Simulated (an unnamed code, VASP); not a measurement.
**Ru5Rh in VASP and in the unnamed code**

```
Rh Ru
1.0
     2.69075    0.00000    0.00000
     0.00000    4.24938    0.00000
     0.00000    0.00000   21.43730
Rh Ru
1 5
Direct
  0.75000 0.75000 0.37933
  0.25000 0.25000 0.40903
  0.25000 0.75000 0.48304
  0.75000 0.25000 0.51696
  0.75000 0.75000 0.59097
  0.25000 0.25000 0.62067
```

Alike in both runs: task single point; functional PBEsol; k mesh 13 × 9 × 1; occupations fermi-dirac, width 0.08 eV; no spin polarisation.

|  | VASP | unnamed code |
| --- | --- | --- |
| version | VASP 6.6.1 | unnamed code |
| potentials or method | VASP PAW PBE potentials, release 64 (Rh_pv, Ru_pv), cutoff 520 eV | all-electron LAPW, scalar-relativistic |

The unnamed code gave:

- rms of the force components (eV/Å): 0.162

Task: What did VASP give for the same quantities?

Result: rms of the force components (eV/Å): 0.160.

VASP's potentials were made for PBE, not for PBEsol. Atom by atom the forces differ by 0.004 eV/Å (rms over components). The unnamed code ran all-electron here, and VASP with PAW potentials.

Run times:

|  | VASP | unnamed code |
| --- | --- | --- |
| wall time | not given | 6.6 min |
| run on | 1 core | 2 threads |
| processor | virtual AMD Turin | Arm Neoverse V2 |
| launch command | `mpirun -np 1 vasp_std > vasp.out` | `dft run input.yaml --threads 2 --pin off --max-ram 4096MiB --backend cpu --events-out ev --progress --plain --runs-dir out` |

Each run was timed once on a shared host, so it is rough. A time includes anything else that the run computed. The unnamed code was a development build. These times show the scale of the cost.
